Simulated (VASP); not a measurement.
Wanted: the native input for a VASP 6.6.1 run.

* Task: single point
* Functional: PBE
* Potentials or basis: VASP PAW PBE potentials, release 64 (Mn_pv, Al, Cu)
* Cutoff: 520 eV
* k mesh: 6 × 6 × 4
* Occupations: gaussian, width 0.1 eV
* Spin: collinear spin, ferromagnetic start
* Starting moments: [4.0, 4.0, 0.0, 0.0, 0.0] μB
* Dipole correction: no
* Further INCAR settings: ALGO = Fast; EDIFF = 1e-06; NBANDS = 34

The structure of Mn2Al2Cu lies in POSCAR:

```
Mn2Al2Cu
1.0
    4.1428018030      0.0000000033      0.0000000000
   -2.0714009044      3.5877716026      0.0000000000
    0.0000000000      0.0000000000      5.2245111021
Mn Al Cu
2 2 1
Direct
    0.0000000000      0.0000000000      0.0000000000
    0.3333333333      0.6666666667      0.5000000000
    0.6666666667      0.3333333333      0.7471958746
    0.6666666667      0.3333333333      0.2528041254
    0.3333333333      0.6666666667      0.0000000000
```

The cell was generated, and may not be a known phase.

The input as run:

INCAR

```
SYSTEM = Mn2Al2Cu
PREC     = Accurate       ! precision mode
ENCUT    = 520            ! plane-wave cutoff, eV
EDIFF    = 1E-6           ! SCF threshold, eV
ISMEAR   = 0              ! smearing method
SIGMA    = 0.1            ! smearing width, eV
LREAL    = .False.        ! projectors in reciprocal space
LASPH    = .True.         ! aspherical terms in the spheres
NELM     = 150            ! most SCF steps
ALGO     = Fast           ! electronic algorithm
ISIF     = 2              ! what is computed and relaxed
LWAVE    = .False.        ! write WAVECAR
LCHARG   = .True.         ! write CHGCAR
ISPIN    = 2              ! spin polarisation
MAGMOM   = 4 4 0 0 0      ! initial moments
LORBIT   = 11             ! projections on sites
LMAXMIX  = 4              ! l up to which the mixer works
GGA      = PE             ! functional
LELF     = .True.         ! ELF
LVHAR    = .True.       
NBANDS   = 34             ! bands
```

KPOINTS

```
Automatic mesh
0
Gamma
  6 6 4
  0 0 0
```

Potentials or basis: VASP PAW PBE potentials, release 64 (Mn_pv, Al, Cu).

Run with:

```console
$ cat potpaw_PBE.64/Mn_pv/POTCAR potpaw_PBE.64/Al/POTCAR potpaw_PBE.64/Cu/POTCAR > POTCAR
$ mpirun -np 1 vasp_std > vasp.out
```

It gave:

- Pressure: 0.1 GPa
- Largest force: 0.014 eV/Å
- Net moment: 6.85 μB per cell
- Site moments: Mn +3.39, +3.42; Al -0.06; Cu +0.10 μB
- Valence electrons inside the program's atomic spheres: Mn 11.62, 11.50; Al 0.80; Cu 10.12

It took 4 min on 1 thread of Intel Xeon 8259CL, with other jobs on the host, peak memory 0.28 GiB.
